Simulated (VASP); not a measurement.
Set up this calculation in VASP 6.6.1, as the native input.

```
Task                   : single point
Functional             : PBEsol
Potentials or basis    : VASP PAW PBE potentials, release 64 (Cs_sv)
Cutoff                 : 520 eV
k mesh                 : 10 × 10 × 10
Occupations            : gaussian, width 0.1 eV
Spin                   : no spin polarisation
Dipole correction      : no
Further INCAR settings : ALGO = Fast; EDIFF = 1e-06; NBANDS = 16
```

The structure of Cs lies in POSCAR:

```
Cs
1.0
    0.0000000000      5.5508447732      5.5508447732
    5.5508447732      0.0000000000      5.5508447732
    5.5508447732      5.5508447732      0.0000000000
Cs
2
Direct
    0.5000000000      0.5000000000      0.5000000000
    0.7500000000      0.7500000000      0.7500000000
```

This isn't the form of Cs at room conditions, which is bcc.

The input as run:

INCAR

```
ALGO = Fast
EDIFF = 1E-6
ENCUT = 520
GGA = PS
ISIF = 2
ISMEAR = 0
LASPH = T
LCHARG = F
LREAL = F
LWAVE = F
NBANDS = 16
NELM = 60
PREC = Accurate
SIGMA = 0.1
```

KPOINTS

```
k-points
0
Gamma
  10 10 10
```

Potentials or basis: VASP PAW PBE potentials, release 64 (Cs_sv).

Launch:

```console
$ cat potpaw_PBE.64/Cs_sv/POTCAR > POTCAR
$ mpirun -np 1 vasp_std > vasp.out
```

Results of the run:

```
Pressure               : 0.0 GPa
Band gap on the k mesh : zero (bands 9 and 10 overlap by 0.10 eV)
```

Caveat: the PAW data sets were made with another functional, which shifts forces and pressure a little; spin-orbit coupling is left out, which moves the levels of the heavy elements.

It took 4.3 min on 1 thread of Intel(R) Xeon(R) 6975P-C (Granite Rapids), with other jobs on the host, peak memory 0.59 GiB.
